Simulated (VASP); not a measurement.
# Os (Fm-3m) in VASP: notebook

Os is run at these levels: PBE; tasks: single point, relaxation of cell and atoms.

Program: VASP 6.6.1. These are calculated values, not measurements. Logs are shortened: lines on timing, memory, paths and dates and some standing lists are left out, and cuts for length are marked.

## Step 1: The cell of the first run

Symmetry: Fm-3m, No. 225, cubic system. Conventional cell: a = 3.927 Å, b = 3.927 Å, c = 3.927 Å, α = 90.00°, β = 90.00°, γ = 90.00°. Within 3.7 Å of Os (site symmetry m-3m) lie 12 Os at 2.78 Å.

This isn't the form of Os at room conditions, which is hcp.

## Step 2: Single point, PBE

File INCAR:

```
PREC = Accurate
ENCUT = 520
EDIFF = 1E-6
ISMEAR = 0
SIGMA = 0.1
LREAL = F
LASPH = T
NELM = 100
ALGO = Normal
ISIF = 2
LWAVE = F
LCHARG = F
GGA = PE
NBANDS = 10
```

File KPOINTS:

```
Automatic mesh
0
Gamma
  8 8 8
```

File POSCAR:

```
Os
1.0
    0.0000000000      1.9632567259      1.9632567259
    1.9632567259      0.0000000000      1.9632567259
    1.9632567259      1.9632567259      0.0000000000
Os
1
Direct
    0.0000000000      0.0000000000      0.0000000000
```

Potentials or basis: VASP PAW PBE potentials, release 64 (Os).

The run is started by

```bash
> cat potpaw_PBE.64/Os/POTCAR > POTCAR
> mpirun -np 1 vasp_std > vasp.out
```

OUTCAR:

```text
PREC = Accurate
   ENCUT = 520
   EDIFF = 1E-6
   ISMEAR = 0
   LREAL = F
   LASPH = T
   NELM = 100
   ISIF = 2
   GGA = PE

 ion  position               nearest neighbor table
   1  0.000  0.000  0.000-

  LATTYP: Found a face centered cubic cell.
 ALAT       =     3.9265134518

  Lattice vectors:

 A1 = (   0.0000000000,   1.9632567259,   1.9632567259)
 A2 = (   1.9632567259,   0.0000000000,   1.9632567259)
 A3 = (   1.9632567259,   1.9632567259,   0.0000000000)

Analysis of symmetry for initial positions (statically):
=====================================================================
 Subroutine PRICEL returns:
 Original cell was already a primitive cell.

 Routine SETGRP: Setting up the symmetry group for a
 face centered cubic supercell.

 Subroutine GETGRP returns: Found 48 space group operations
 (whereof 48 operations were pure point group operations)
 out of a pool of 48 trial point group operations.

The static configuration has the point symmetry O_h .

Analysis of symmetry for dynamics (positions and initial velocities):
=====================================================================
 Subroutine PRICEL returns:
 Original cell was already a primitive cell.

 Routine SETGRP: Setting up the symmetry group for a
 face centered cubic supercell.

 Subroutine GETGRP returns: Found 48 space group operations
 (whereof 48 operations were pure point group operations)
 out of a pool of 48 trial point group operations.

The dynamic configuration has the point symmetry O_h .

 Subroutine INISYM returns: Found 48 space group operations
 (whereof 48 operations are pure point group operations),
 and found     1 'primitive' translations

----------------------------------------------------------------------------------------

                                     Primitive cell

  volume of cell :      15.1343

  direct lattice vectors                    reciprocal lattice vectors
     0.000000000  1.963256726  1.963256726    -0.254678868  0.254678868  0.254678868
     1.963256726  0.000000000  1.963256726     0.254678868 -0.254678868  0.254678868
     1.963256726  1.963256726  0.000000000     0.254678868  0.254678868 -0.254678868

  length of vectors
     2.776464288  2.776464288  2.776464288     0.441116739  0.441116739  0.441116739

  position of ions in fractional coordinates (direct lattice)
     0.000000000  0.000000000  0.000000000

  ion indices of the primitive-cell ions
   primitive index   ion index
                 1           1

----------------------------------------------------------------------------------------

 KPOINTS: Automatic mesh

Automatic generation of k-mesh.
 Grid dimensions read from file:
 generate k-points for:    8    8    8

 Generating k-lattice:

  Cartesian coordinates                     Fractional coordinates (reciprocal lattice)
    -0.031834858  0.031834858  0.031834858     0.125000000  0.000000000  0.000000000
     0.031834858 -0.031834858  0.031834858     0.000000000  0.125000000  0.000000000
     0.031834858  0.031834858 -0.031834858     0.000000000  0.000000000  0.125000000

  Length of vectors
     0.055139592  0.055139592  0.055139592

  Shift w.r.t. Gamma in fractional coordinates (k-lattice)
     0.000000000  0.000000000  0.000000000

 Subroutine IBZKPT returns following result:
 ===========================================

 Found     29 irreducible k-points:

 Following reciprocal coordinates:
            Coordinates               Weight
  0.000000  0.000000  0.000000      1.000000
  0.125000  0.000000  0.000000      8.000000
  0.250000  0.000000  0.000000      8.000000
  0.375000  0.000000  0.000000      8.000000
  0.500000  0.000000  0.000000      4.000000
  0.125000  0.125000  0.000000      6.000000
[... 16 lines left out ...]
  0.500000  0.250000  0.125000     48.000000
 -0.375000  0.250000  0.125000     24.000000
 [... further k-points ...]
   k-points           NKPTS =     29   k-points in BZ     NKDIM =     29   number of bands    NBANDS=     10
   number of dos      NEDOS =    301   number of ions     NIONS =      1
   total plane-waves  NPLWV =  13824
   dimension x,y,z NGX =    24 NGY =   24 NGZ =   24
   dimension x,y,z NGXF=    48 NGYF=   48 NGZF=   48
   ions per type =               1
   NGX,Y,Z   is equivalent  to a cutoff of  14.37, 14.37, 14.37 a.u.
   NGXF,Y,Z  is equivalent  to a cutoff of  28.74, 28.74, 28.74 a.u.
 SYSTEM =  unknown system
   PREC   = accura    normal or accurate (medium, high low for compatibility)
   ISTART =      0    job   : 0-new  1-cont  2-samecut
   ICHARG =      2    charge: 1-file 2-atom 10-const
   ISPIN  =      1    spin polarized calculation?
   LNONCOLLINEAR =      F non collinear calculations
   LSORBIT =      F    spin-orbit coupling
   LASPH  =      T    aspherical Exc in radial PAW
   ENCUT  =  520.0 eV  38.22 Ry    6.18 a.u.   5.16  5.16  5.16*2*pi/ulx,y,z
   NELM   =    100;   NELMIN=  2; NELMDL= -5     # of ELM steps
   EDIFF  = 0.1E-05   stopping-criterion for ELM
   LREAL  =      F    real-space projection
   EDIFFG = 0.1E-04   stopping-criterion for IOM
   NSW    =      0    number of steps for IOM
   IBRION =     -1    ionic relax: 0-MD 1-quasi-New 2-CG
   NFREE  =      0    steps in history (QN), initial steepest desc. (CG)
   ISIF   =      2    stress and relaxation
   ISYM   =      2    0-nonsym 1-usesym 2-fastsym
   POTIM  = 0.5000    time-step for ionic-motion
   TEBEG  =    0.0;   TEEND  =   0.0 temperature during run
   PSTRESS=    0.0 pullay stress
   NELECT =       8.0000    total number of electrons
   NUPDOWN=      -1.0000    fix difference up-down
   EMIN   =  10.00;   EMAX   =-10.00  energy-range for DOS
   EFERMI =   0.00;   METHOD = LEGACY
   ISMEAR =     0;   SIGMA  =   0.10  broadening in eV -4-tet -1-fermi 0-gaus
   EFERMI_NEDOS =   21; number of points for ismear=-14 and -15
   IALGO  =     38    algorithm
   IMIX   =      4    mixing-type and parameters
     AMIX     =   0.40;   BMIX     =  1.00
     AMIX_MAG =   1.60;   BMIX_MAG =  1.00
  volume/ion in A,a.u.               =      15.13       102.13
  Fermi-wavevector in a.u.,A,eV,Ry     =   1.323684  2.501401 23.839312  1.752140
  Thomas-Fermi vector in A             =   2.453274
   LORBIT       =      0    0 simple, 1 ext, 2 COOP (PROOUT), +10 PAW based schemes
   GGA     = PE    functional components
   LHFCALC =     F    Hartree Fock is set to
   AEXX    =    0.0000 exact exchange contribution
   IVDW    =     0    specifies the selected vdW correction
   LEPSILON=     F    determine dielectric tensor
   LRPA    =     F    only Hartree local field effects (RPA)
 non-spin polarized calculation
 Gauss-broadening in eV      SIGMA  =   0.10
  energy-cutoff  :      520.00
  volume of cell :       15.13
 maximum number of plane-waves:       416
 NGX is ok and might be reduce to    24

 number of electron       8.0000001 magnetization

 Free energy of the ion-electron system (eV)
  ---------------------------------------------------
  ext. energy  EPLUGINS =         0.00000000
  ---------------------------------------------------
  free energy    TOTEN  =       -11.07608734 eV

  energy without entropy =      -11.06764554  energy(sigma->0) =      -11.07186644

 E-fermi :   8.0228     XC(G=0): -13.6062

 val. band max:        8.0199068619   @ k =   0.5000   0.0000   0.0000
 cond. band min:       8.0562452185   @ k =  -0.2500   0.2500   0.0000
 fundamental gap:      0.0363383566
 Fermi energy:         8.0228231606

 k-point     1 :       0.0000    0.0000    0.0000
  band No.  band energies     occupation
      1      -1.9221      2.00000
      2       5.5276      2.00000
      3       5.5276      2.00000
      4       5.5276      2.00000
      5       8.2151      0.00654
      6       8.2151      0.00654
      7      22.5045      0.00000
      8      27.8404      0.00000
      9      27.8404      0.00000
     10      27.8404      0.00000

 k-point     2 :       0.1250    0.0000    0.0000
  band No.  band energies     occupation
      1      -1.2717      2.00000
      2       5.1876      2.00000
      3       5.7896      2.00000
      4       5.7896      2.00000
      5       8.0637      0.56279
      6       8.0637      0.56279
      7      23.6184      0.00000
      8      25.3593      0.00000
      9      28.9664      0.00000
     10      28.9664      0.00000

 k-point     3 :       0.2500    0.0000    0.0000
  band No.  band energies     occupation
      1       0.2465      2.00000
      2       4.9054      2.00000
      3       5.9546      2.00000
      4       5.9546      2.00000
      5       8.3903      0.00000
      6       8.3903      0.00000
      7      22.0399      0.00000
      8      25.1362      0.00000
      9      31.7346      0.00000
     10      31.7459      0.00000

 k-point     4 :       0.3750    0.0000    0.0000
  band No.  band energies     occupation
      1       1.1307      2.00000
      2       5.5890      2.00000
      3       5.5890      2.00000
      4       6.3283      2.00000
      5       9.6306      0.00000
      6       9.6306      0.00000
      7      18.6093      0.00000
      8      23.0011      0.00000
      9      29.4855      0.00000
     10      29.4855      0.00000
[... 222 lines left out ...]
 k-point    22 :       0.3750    0.2500    0.1250
  band No.  band energies     occupation
      1       1.6035      2.00000
      2       3.8374      2.00000
      3       5.3709      2.00000
      4       7.5313      2.00000
      5       7.5397      2.00000
      6      10.1748      0.00000
      7      22.6661      0.00000
      8      25.4838      0.00000
      9      26.7531      0.00000
     10      28.6637      0.00000

 k-point    23 :       0.5000    0.2500    0.1250
  band No.  band energies     occupation
      1       2.5898      2.00000
      2       4.2747      2.00000
      3       4.7200      2.00000
      4       7.0884      2.00000
      5       9.2448      0.00000
      6      12.1058      0.00000
      7      18.8459      0.00000
      8      23.9319      0.00000
      9      25.0664      0.00000
     10      29.6093      0.00000

 k-point    24 :      -0.3750    0.2500    0.1250
  band No.  band energies     occupation
      1       2.6688      2.00000
      2       4.0634      2.00000
      3       5.6295      2.00000
      4       6.7791      2.00000
      5      10.0138      0.00000
      6      14.1167      0.00000
      7      15.5582      0.00000
      8      24.1102      0.00000
      9      24.3056      0.00000
     10      27.8461      0.00000

 [... further k-points ...]

------------------------ aborting loop because EDIFF is reached ----------------------------------------

  FORCE on cell =-STRESS in cart. coord.  units (eV):
  Direction    XX          YY          ZZ          XY          YZ          ZX
  --------------------------------------------------------------------------------------
  -------------------------------------------------------------------------------------
  Total       -1.8076407     -1.8076407     -1.8076407      0.0000000      0.0000000      0.0000000
  in kB     -191.3645220   -191.3645220   -191.3645220      0.0000000      0.0000000      0.0000000
  external PRESSURE =    -191.3645220 kB  Pullay stress =       0.0000000 kB

 VOLUME and BASIS-vectors are now :
 -----------------------------------------------------------------------------
  energy-cutoff  :      520.00
  volume of cell :       15.13
      direct lattice vectors                 reciprocal lattice vectors
     0.000000000  1.963256726  1.963256726    -0.254678868  0.254678868  0.254678868
     1.963256726  0.000000000  1.963256726     0.254678868 -0.254678868  0.254678868
     1.963256726  1.963256726  0.000000000     0.254678868  0.254678868 -0.254678868

 POSITION                                       TOTAL-FORCE (eV/Angst)
 -----------------------------------------------------------------------------------
      0.00000      0.00000      0.00000         0.000000      0.000000      0.000000
 -----------------------------------------------------------------------------------
    total drift:                               -0.000000     -0.000000     -0.000000

  FREE ENERGIE OF THE ION-ELECTRON SYSTEM (eV)
  ---------------------------------------------------
  free  energy   TOTEN  =       -11.0760873369 eV

  energy  without entropy=      -11.0676455365  energy(sigma->0) =      -11.07186644
```

Wall time 5.1 s (1 thread of Intel Xeon Platinum 8259CL at 2.50GHz (Skylake/Cascade Lake), shared host); peak memory 0.14 GiB.

Results:

```
Free energy            : -11.0761 eV
Pressure               : -19.1 GPa
Band gap on the k mesh : zero (bands 4 and 5 overlap by 3.03 eV)
```

Levels at points of the mesh, in eV from the Fermi level:
```tsv
k point	band 2	band 3	band 4	band 5	band 6	band 7
(0.00, 0.00, 0.00)	-2.50	-2.50	-2.50	0.19	0.19	14.48
(0.50, 0.00, 0.00)	-2.63	-2.63	0.00	2.33	2.33	8.22
(0.50, 0.50, 0.00)	-5.97	2.28	2.39	2.93	2.93	11.22
```

Caveat: the cell stands under tension; spin-orbit coupling is left out, which moves the levels of the heavy elements.

## Step 3: Single point, PBE

This run uses another cell than the first one, of 14.33 Å³/atom.

File INCAR:

```
SYSTEM = Os
ALGO = Fast
EDIFF = 1E-6
ENCUT = 520
GGA = PE
ISIF = 2
ISMEAR = 0
LASPH = .True.
LCHARG = .False.
LREAL = .False.
LWAVE = .False.
NBANDS = 10
NELM = 80
PREC = Accurate
SIGMA = 0.1
```

File KPOINTS:

```
k-points
0
Gamma
  8 8 8
  0 0 0
```

File POSCAR:

```
Os
1.0
    0.0000000000      1.9279251821      1.9279251821
    1.9279251821      0.0000000000      1.9279251821
    1.9279251821      1.9279251821      0.0000000000
Os
1
Direct
    0.0000000000      0.0000000000      0.0000000000
```

Potentials or basis: VASP PAW PBE potentials, release 64 (Os).

The run is started by

```bash
> cat potpaw_PBE.64/Os/POTCAR > POTCAR
> mpirun -np 1 vasp_std > vasp.out
```

Wall time 5.1 s (1 thread of Intel Xeon Platinum 8259CL at 2.50GHz (Skylake/Cascade Lake), shared host); peak memory 0.12 GiB.

It converged, with:

* Free energy: -11.1264 eV
* Pressure: -0.1 GPa
* Band gap on the k mesh: zero (bands 4 and 5 overlap by 3.21 eV)

Levels at points of the mesh, in eV from the Fermi level:
| k point | band 1 | band 2 | band 3 | band 4 | band 5 | band 6 | band 7 | band 8 |
| --- | --- | --- | --- | --- | --- | --- | --- | --- |
| (0.00, 0.00, 0.00) | -10.41 | -2.70 | -2.70 | -2.70 | 0.23 | 0.23 | 14.48 | 20.14 |
| (0.50, 0.00, 0.00) | -7.28 | -2.86 | -2.86 | -0.02 | 2.56 | 2.56 | 8.91 | 14.00 |
| (0.50, 0.50, 0.00) | -7.17 | -6.45 | 2.51 | 2.51 | 3.23 | 3.23 | 12.11 | 12.33 |

Caveat: spin-orbit coupling is left out, which moves the levels of the heavy elements.

[end of part 1 of 2]

The gap in the log of VASP goes by the Fermi energy; the results here count the filled bands.